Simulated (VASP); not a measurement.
# RuS2 (P6/mmm) in VASP: notebook

RuS2 is run at these levels: PBE; tasks: single point.

Program: VASP 6.6.1. These are calculated values, not measurements. Logs are shortened: lines on timing, memory, paths and dates and some standing lists are left out, and cuts for length are marked.

## (1) The cell of the first run

Symmetry: P6/mmm, No. 191, hexagonal system. Conventional cell: a = 3.590 Å, b = 3.590 Å, c = 3.876 Å, α = 90.00°, β = 90.00°, γ = 120.00°. Within 3.7 Å of Ru (site symmetry 6/mmm) lie 12 S at 2.84 Å and 6 Ru at 3.59 Å. Within 2.7 Å of S (site symmetry -6m2) lie 3 S at 2.07 Å.

## (2) Single point, PBE, collinear spin, ferromagnetic start

Input file INCAR:

```
SYSTEM = RuS2
PREC     = Accurate       ! precision mode
ENCUT    = 500            ! plane-wave cutoff, eV
EDIFF    = 1E-6           ! SCF threshold, eV
ISMEAR   = 0              ! smearing method
SIGMA    = 0.1            ! smearing width, eV
LREAL    = .FALSE.        ! projectors in reciprocal space
LASPH    = .TRUE.         ! aspherical terms in the spheres
NELM     = 200            ! most SCF steps
ALGO     = Normal         ! electronic algorithm
ISIF     = 2              ! what is computed and relaxed
LWAVE    = .FALSE.        ! write WAVECAR
LCHARG   = .FALSE.        ! write CHGCAR
ISPIN    = 2              ! spin polarisation
MAGMOM   = 1 0 0          ! initial moments
LORBIT   = 11             ! projections on sites
LMAXMIX  = 4              ! l up to which the mixer works
GGA      = PE             ! functional
NBANDS   = 24             ! bands
GGA_COMPAT= .FALSE.
```

Input file KPOINTS:

```
Automatic mesh
0
G
  6 6 6
  0 0 0
```

Input file POSCAR:

```
RuS2
1.0
    3.5898249315      0.0000000000      0.0000000000
   -1.7949124658      3.1088795859      0.0000000000
    0.0000000000      0.0000000000      3.8760568198
Ru S
1 2
Direct
    0.0000000000      0.0000000000      0.0000000000
    0.3333333333      0.6666666667      0.5000000000
    0.6666666667      0.3333333333      0.5000000000
```

Potentials or basis: VASP PAW PBE potentials, release 64 (Ru_pv, S).

On the command line:

```console
$ cat potpaw_PBE.64/Ru_pv/POTCAR potpaw_PBE.64/S/POTCAR > POTCAR
$ mpirun -np 1 vasp_std > vasp.out
```

OUTCAR:

```text
SYSTEM = RuS2
   PREC = Accurate
   ENCUT = 500
   EDIFF = 1E-6
   ISMEAR = 0
   LREAL = .FALSE.
   LASPH = .TRUE.
   NELM = 200
   ISIF = 2
   ISPIN = 2
   LORBIT = 11
   GGA = PE

 ion  position               nearest neighbor table
   1  0.000  0.000  0.000-   2 2.84   3 2.84   2 2.84   3 2.84   3 2.84   3 2.84   2 2.84   2 2.84
                             3 2.84   3 2.84   2 2.84   2 2.84
   2  0.333  0.667  0.500-   3 2.07   3 2.07   3 2.07   1 2.84   1 2.84   1 2.84   1 2.84   1 2.84
                             1 2.84
   3  0.667  0.333  0.500-   2 2.07   2 2.07   2 2.07   1 2.84   1 2.84   1 2.84   1 2.84   1 2.84
                             1 2.84

  LATTYP: Found a hexagonal cell.
 ALAT       =     3.5898249315
 C/A-ratio  =     1.0797342193

  Lattice vectors:

 A1 = (   3.5898249315,   0.0000000000,   0.0000000000)
 A2 = (  -1.7949124658,   3.1088795859,   0.0000000000)
 A3 = (   0.0000000000,   0.0000000000,   3.8760568198)

Analysis of symmetry for initial positions (statically):
=====================================================================
 Subroutine PRICEL returns:
 Original cell was already a primitive cell.

 Routine SETGRP: Setting up the symmetry group for a
 hexagonal supercell.

 Subroutine GETGRP returns: Found 24 space group operations
 (whereof 24 operations were pure point group operations)
 out of a pool of 24 trial point group operations.

The static configuration has the point symmetry D_6h.

Analysis of symmetry for dynamics (positions and initial velocities):
=====================================================================
 Subroutine PRICEL returns:
 Original cell was already a primitive cell.

 Routine SETGRP: Setting up the symmetry group for a
 hexagonal supercell.

 Subroutine GETGRP returns: Found 24 space group operations
 (whereof 24 operations were pure point group operations)
 out of a pool of 24 trial point group operations.

The dynamic configuration has the point symmetry D_6h.

Analysis of structural, dynamic, and magnetic symmetry:
=====================================================================
 Subroutine PRICEL returns:
 Original cell was already a primitive cell.

 Routine SETGRP: Setting up the symmetry group for a
 hexagonal supercell.

 Subroutine GETGRP returns: Found 24 space group operations
 (whereof 24 operations were pure point group operations)
 out of a pool of 24 trial point group operations.

The overall configuration has the point symmetry D_6h.

 Subroutine INISYM returns: Found 24 space group operations
 (whereof 24 operations are pure point group operations),
 and found     1 'primitive' translations

----------------------------------------------------------------------------------------

                                     Primitive cell

  volume of cell :      43.2581

  direct lattice vectors                    reciprocal lattice vectors
     3.589824931  0.000000000  0.000000000     0.278565116  0.160829645  0.000000000
    -1.794912466  3.108879586  0.000000000     0.000000000  0.321659290  0.000000000
     0.000000000  0.000000000  3.876056820     0.000000000  0.000000000  0.257994154

  length of vectors
     3.589824931  3.589824932  3.876056820     0.321659290  0.321659290  0.257994154

  position of ions in fractional coordinates (direct lattice)
     0.000000000  0.000000000  0.000000000
     0.333333333  0.666666667  0.500000000
     0.666666667  0.333333333  0.500000000

  ion indices of the primitive-cell ions
   primitive index   ion index
                 1           1
                 2           2
                 3           3

----------------------------------------------------------------------------------------

 KPOINTS: Automatic mesh

Automatic generation of k-mesh.
 Grid dimensions read from file:
 generate k-points for:    6    6    6

 Generating k-lattice:

  Cartesian coordinates                     Fractional coordinates (reciprocal lattice)
     0.046427519  0.026804941  0.000000000     0.166666667  0.000000000  0.000000000
     0.000000000  0.053609882  0.000000000     0.000000000  0.166666667  0.000000000
     0.000000000  0.000000000  0.042999026     0.000000000  0.000000000  0.166666667

  Length of vectors
     0.053609882  0.053609882  0.042999026

  Shift w.r.t. Gamma in fractional coordinates (k-lattice)
     0.000000000  0.000000000  0.000000000

 Subroutine IBZKPT returns following result:
 ===========================================

 Found     28 irreducible k-points:

 Following reciprocal coordinates:
            Coordinates               Weight
  0.000000  0.000000  0.000000      1.000000
  0.166667 -0.000000  0.000000      6.000000
  0.333333 -0.000000  0.000000      6.000000
  0.500000 -0.000000  0.000000      3.000000
  0.166667  0.166667  0.000000      6.000000
  0.333333  0.166667  0.000000     12.000000
[... 16 lines left out ...]
  0.166667 -0.000000  0.500000      6.000000
  0.333333 -0.000000  0.500000      6.000000
 [... further k-points ...]
   k-points           NKPTS =     28   k-points in BZ     NKDIM =     28   number of bands    NBANDS=     24
   number of dos      NEDOS =    301   number of ions     NIONS =      3
   total plane-waves  NPLWV =  21952
   dimension x,y,z NGX =    28 NGY =   28 NGZ =   28
   dimension x,y,z NGXF=    56 NGYF=   56 NGZF=   56
   ions per type =               1   2
   NGX,Y,Z   is equivalent  to a cutoff of  12.97, 12.97, 12.01 a.u.
   NGXF,Y,Z  is equivalent  to a cutoff of  25.93, 25.93, 24.02 a.u.
 SYSTEM =  RuS2
   PREC   = accura    normal or accurate (medium, high low for compatibility)
   ISTART =      0    job   : 0-new  1-cont  2-samecut
   ICHARG =      2    charge: 1-file 2-atom 10-const
   ISPIN  =      2    spin polarized calculation?
   LNONCOLLINEAR =      F non collinear calculations
   LSORBIT =      F    spin-orbit coupling
   LASPH  =      T    aspherical Exc in radial PAW
   ENCUT  =  500.0 eV  36.75 Ry    6.06 a.u.   6.55  6.55  7.07*2*pi/ulx,y,z
   NELM   =    200;   NELMIN=  2; NELMDL= -5     # of ELM steps
   EDIFF  = 0.1E-05   stopping-criterion for ELM
   LREAL  =      F    real-space projection
   EDIFFG = 0.1E-04   stopping-criterion for IOM
   NSW    =      0    number of steps for IOM
   IBRION =     -1    ionic relax: 0-MD 1-quasi-New 2-CG
   NFREE  =      0    steps in history (QN), initial steepest desc. (CG)
   ISIF   =      2    stress and relaxation
   ISYM   =      2    0-nonsym 1-usesym 2-fastsym
   POTIM  = 0.5000    time-step for ionic-motion
   TEBEG  =    0.0;   TEEND  =   0.0 temperature during run
   PSTRESS=    0.0 pullay stress
   NELECT =      26.0000    total number of electrons
   NUPDOWN=      -1.0000    fix difference up-down
   EMIN   =  10.00;   EMAX   =-10.00  energy-range for DOS
   EFERMI =   0.00;   METHOD = LEGACY
   ISMEAR =     0;   SIGMA  =   0.10  broadening in eV -4-tet -1-fermi 0-gaus
   EFERMI_NEDOS =   21; number of points for ismear=-14 and -15
   IALGO  =     38    algorithm
   IMIX   =      4    mixing-type and parameters
     AMIX     =   0.40;   BMIX     =  1.00
     AMIX_MAG =   1.60;   BMIX_MAG =  1.00
  volume/ion in A,a.u.               =      14.42        97.31
  Fermi-wavevector in a.u.,A,eV,Ry     =   1.381583  2.610812 25.970398  1.908770
  Thomas-Fermi vector in A             =   2.506353
   LORBIT       =     11    0 simple, 1 ext, 2 COOP (PROOUT), +10 PAW based schemes
   GGA     = PE    functional components
   LHFCALC =     F    Hartree Fock is set to
   AEXX    =    0.0000 exact exchange contribution
   IVDW    =     0    specifies the selected vdW correction
   LEPSILON=     F    determine dielectric tensor
   LRPA    =     F    only Hartree local field effects (RPA)
 spin polarized calculation
 Gauss-broadening in eV      SIGMA  =   0.10
  energy-cutoff  :      500.00
  volume of cell :       43.26
 maximum number of plane-waves:      1119
 NGX is ok and might be reduce to    28

 number of electron      25.9999994 magnetization       0.1147651

 number of electron      25.9999994 magnetization      -0.0031220

 Free energy of the ion-electron system (eV)
  ---------------------------------------------------
  ext. energy  EPLUGINS =         0.00000000
  ---------------------------------------------------
  free energy    TOTEN  =       -11.68617979 eV

  energy without entropy =      -11.67127400  energy(sigma->0) =      -11.67872689

 E-fermi :  10.6243     XC(G=0): -12.1258

 val. band max:       10.5987186506   @ k =   0.5000  -0.0000   0.1667
 cond. band min:      10.6302482936   @ k =   0.1667   0.1667   0.1667
 fundamental gap:      0.0315296430
 Fermi energy:        10.6242819647

 spin component 1

 k-point     1 :       0.0000    0.0000    0.0000
  band No.  band energies     occupation
      1     -31.2703      1.00000
      2     -31.2703      1.00000
      3     -31.2403      1.00000
      4      -9.2537      1.00000
      5       2.3655      1.00000
      6       2.3655      1.00000
[... 16 lines left out ...]
     23      25.7911      0.00000
     24      26.8203      0.00000

 k-point     2 :       0.1667   -0.0000    0.0000
  band No.  band energies     occupation
      1     -31.2798      1.00000
      2     -31.2726      1.00000
      3     -31.2390      1.00000
      4      -8.9023      1.00000
      5      -0.5614      1.00000
      6       2.0349      1.00000
[... 16 lines left out ...]
     23      23.4070      0.00000
     24      24.5780      0.00000
[... 565 lines left out ...]
     23      23.0965      0.00000
     24      23.4070      0.00000

 k-point    24 :       0.3333   -0.0000    0.5000
  band No.  band energies     occupation
      1     -31.2969      1.00000
      2     -31.2763      1.00000
      3     -31.2487      1.00000
      4      -7.7548      1.00000
      5      -3.0837      1.00000
      6       1.3637      1.00000
[... 16 lines left out ...]
     23      23.4062      0.00000
     24      24.1674      0.00000

 [... further k-points ...]

 spin component 2

 k-point     1 :       0.0000    0.0000    0.0000
  band No.  band energies     occupation
      1     -31.2726      1.00000
      2     -31.2726      1.00000
      3     -31.2426      1.00000
      4      -9.2537      1.00000
      5       2.3654      1.00000
      6       2.3654      1.00000
[... 16 lines left out ...]
     23      25.7905      0.00000
     24      26.8163      0.00000

 k-point     2 :       0.1667   -0.0000    0.0000
  band No.  band energies     occupation
      1     -31.2821      1.00000
      2     -31.2750      1.00000
      3     -31.2413      1.00000
      4      -8.9022      1.00000
      5      -0.5614      1.00000
      6       2.0348      1.00000
[... 16 lines left out ...]
     23      23.4032      0.00000
     24      24.5770      0.00000
[... 565 lines left out ...]
     23      23.0961      0.00000
     24      23.4032      0.00000

 k-point    24 :       0.3333   -0.0000    0.5000
  band No.  band energies     occupation
      1     -31.2992      1.00000
      2     -31.2786      1.00000
      3     -31.2510      1.00000
      4      -7.7547      1.00000
      5      -3.0836      1.00000
      6       1.3637      1.00000
[... 16 lines left out ...]
     23      23.4024      0.00000
     24      24.1672      0.00000

 [... further k-points ...]

------------------------ aborting loop because EDIFF is reached ----------------------------------------

  FORCE on cell =-STRESS in cart. coord.  units (eV):
  Direction    XX          YY          ZZ          XY          YZ          ZX
  --------------------------------------------------------------------------------------
  -------------------------------------------------------------------------------------
  Total        8.2762352      8.2762352     -2.7322420     -0.0000000      0.0000000     -0.0000000
  in kB      306.5321985    306.5321985   -101.1957876     -0.0000000      0.0000000     -0.0000000
  external PRESSURE =     170.6228698 kB  Pullay stress =       0.0000000 kB

 VOLUME and BASIS-vectors are now :
 -----------------------------------------------------------------------------
  energy-cutoff  :      500.00
  volume of cell :       43.26
      direct lattice vectors                 reciprocal lattice vectors
     3.589824931  0.000000000  0.000000000     0.278565116  0.160829645  0.000000000
    -1.794912466  3.108879586  0.000000000     0.000000000  0.321659290  0.000000000
     0.000000000  0.000000000  3.876056820     0.000000000  0.000000000  0.257994154

 POSITION                                       TOTAL-FORCE (eV/Angst)
 -----------------------------------------------------------------------------------
      0.00000      0.00000      0.00000        -0.000000      0.000000      0.000000
     -0.00000      2.07259      1.93803         0.000000      0.000000     -0.000000
      1.79491      1.03629      1.93803        -0.000000     -0.000000      0.000000
 -----------------------------------------------------------------------------------
    total drift:                               -0.000000      0.000000      0.000000

  FREE ENERGIE OF THE ION-ELECTRON SYSTEM (eV)
  ---------------------------------------------------
  free  energy   TOTEN  =       -11.6861797879 eV

  energy  without entropy=      -11.6712739964  energy(sigma->0) =      -11.67872689

 total charge

# of ion       s       p       d       tot
------------------------------------------
    1        0.184   6.069   6.202  12.455
    2        1.430   2.151   0.000   3.581
    3        1.430   2.151   0.000   3.581
--------------------------------------------------
tot          3.045  10.371   6.202  19.618

 magnetization (x)

# of ion       s       p       d       tot
------------------------------------------
    1       -0.000  -0.000  -0.003  -0.003
    2       -0.000   0.000   0.000   0.000
    3       -0.000   0.000   0.000   0.000
--------------------------------------------------
tot         -0.000   0.000  -0.003  -0.002
```

Run time: 42 s. Hardware: 1 thread of Intel Xeon 8481C, shared host; peak memory 0.19 GiB.

What came out:

```yaml
Free_energy: -11.6862 eV
Pressure: 17.1 GPa
Band_gap_on_the_k_mesh: zero (filled and empty bands overlap)
Net_moment: 0.00 μB per cell
Valence_electrons_inside_the_program's_atomic_spheres: Ru 12.46; S 3.58
```

Stress tensor (GPa, compression positive):
```
 30.65   0.00   0.00
  0.00  30.65   0.00
  0.00   0.00 -10.12
```

Caveat: the stress differs along the axes, from -10 to 31 GPa.

## (3) Single point, PBE

This run uses another cell than the first one, of 14.63 Å³/atom.

Input file INCAR:

```
  ALGO = Normal
  EDIFF = 1E-6
  ENCUT = 500
  GGA = PE
  GGA_COMPAT = False
  ISIF = 2
  ISMEAR = 0
  LASPH = True
  LCHARG = False
  LREAL = False
  LWAVE = False
  NBANDS = 20
  NELM = 120
  PREC = Accurate
  SIGMA = 0.1
```

Input file KPOINTS:

```
k-points
0
Gamma
  6 6 6
```

Input file POSCAR:

```
RuS2
1.0
    4.1897035730      0.0000000000      0.0000000000
   -2.0948517865      3.6283897286      0.0000000000
    0.0000000000      0.0000000000      2.8873567390
Ru S
1 2
Direct
    0.0000000000      0.0000000000      0.0000000000
    0.3333333333      0.6666666667      0.5000000000
    0.6666666667      0.3333333333      0.5000000000
```

Potentials or basis: VASP PAW PBE potentials, release 64 (Ru_pv, S).

On the command line:

```console
$ cat potpaw_PBE.64/Ru_pv/POTCAR potpaw_PBE.64/S/POTCAR > POTCAR
$ mpirun -np 1 vasp_std > vasp.out
```

Wall time 23 s (1 thread of Intel Xeon 8481C, shared host); peak memory 0.17 GiB.

Results (log left out):

```
Free energy            : -14.2708 eV
Pressure               : -0.2 GPa
Band gap on the k mesh : zero (bands 13 and 14 overlap by 1.06 eV)
```

Stress tensor (GPa, compression positive):
```
-0.18  0.00  0.00
 0.00 -0.18  0.00
 0.00  0.00 -0.10
```

Levels at points of the mesh, in eV from the Fermi level:
| k point | band 11 | band 12 | band 13 | band 14 | band 15 | band 16 |
| --- | --- | --- | --- | --- | --- | --- |
| (0.00, 0.00, 0.00) | -1.62 | -0.33 | -0.33 | 0.44 | 0.44 | 2.09 |
| (0.50, 0.00, 0.00) | -0.57 | -0.44 | -0.02 | 0.51 | 1.83 | 3.39 |
| (0.00, 0.00, 0.50) | -3.01 | -2.07 | -2.07 | 1.41 | 3.28 | 3.28 |
| (0.50, 0.00, 0.50) | -1.09 | -0.65 | -0.35 | 1.10 | 1.63 | 1.95 |

Caveat: the k points lie up to 0.36 Å⁻¹ apart, too coarse for converged energies and pressures of a metal.

The gap in the log of VASP goes by the Fermi energy; the results here count the filled bands.